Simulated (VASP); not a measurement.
Runs of VASP 6.6.1 on W. The structure is that of space group Fm-3m (No. 225), or close to it. The cells are those of the table. This isn't the form of W at room conditions, which is bcc.

```tsv
cell	gap on the mesh (eV)	pressure (GPa)
a = 2.892, b = 2.892, c = 2.871 Å, angles 60.2, 60.2, 59.5°, 1 atom	none	-15.8
a = 2.785 Å, angles 60.0°, 1 atom	none	15.7
a = 2.806, b = 2.806, c = 2.785 Å, angles 60.3, 60.3, 59.5°, 1 atom	none	(a)
a = 2.914 Å, angles 60.0°, 1 atom	none	-22.3
a = 2.957 Å, angles 60.0°, 1 atom	none	(b)
```

Alike in all rows: task single point; level PBEsol; potentials or basis VASP PAW PBE potentials, release 64 (W_sv); no spin polarisation; k mesh 20 × 20 × 20; cutoff (eV) 520; smearing gaussian 0.15 eV.

Task: Estimate the missing entries.

Result: (a) 10.3; (b) -30.5.

Caveats: the PAW data sets were made with another functional, which shifts forces and pressure a little; spin-orbit coupling is left out, which moves the levels of the heavy elements; the cell stands under tension (at least some runs); the cell stands under pressure (at least some runs); the stress differs along the axes, from 9 to 14 GPa (at least some runs).

A k mesh can miss the band edges, and the runs leave out spin-orbit coupling on W.

A gap of «none» marks levels without a gap at the run's occupations.

Timing: 5 timed runs behind this (PBEsol single point) took 35 to 98 s of wall time each (median 48 s), on one MPI rank of Intel Xeon Platinum 8259CL (Skylake/Cascade Lake). Launch command: `mpirun -np 1 vasp_std > vasp.out`. The hosts were shared with other jobs, which can slow a run.
